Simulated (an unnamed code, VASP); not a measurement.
ZnCu2: VASP beside the unnamed code

```
Zn Cu
1.0
     2.58383    0.00000    0.00000
    -1.29191    2.23766    0.00000
     0.00000    0.00000    6.29337
Zn Cu
1 2
Direct
  0.00000 0.00000 0.00000
  0.33333 0.66667 0.66214
  0.66667 0.33333 0.33786
```

Alike in both runs: task single point; functional PBEsol; k mesh 18 × 18 × 8; occupations gaussian, width 0.1 eV; no spin polarisation.

|  | VASP | unnamed code |
| --- | --- | --- |
| version | VASP 6.6.1 | unnamed code |
| potentials or method | VASP PAW PBE potentials, release 64 (Zn, Cu_sv_GW) | scalar-relativistic, plane waves, PAW |
| plane-wave cutoff (eV) | 820 | 500 |
| valence electrons in the cell | 50 | 50 |

VASP gave:

| Property | Result |
| --- | --- |
| gap on the k mesh at the Fermi level (eV) | none |
| pressure (GPa) | -2.6 |
| traceless stress, the component that is largest in VASP (GPa) | -0.95 |
| rms of the force components (eV/Å) | 0.008 |

What did the unnamed code give for the same quantities?

gap on the k mesh at the Fermi level (eV): none; pressure (GPa): -1.5; traceless stress, the component that is largest in VASP (GPa): -0.98; rms of the force components (eV/Å): 0.003.

VASP's potentials were made for PBE, not for PBEsol. Atom by atom the forces differ by 0.010 eV/Å (rms over components). A gap of «none» marks a metal or a gap that the smearing closes.
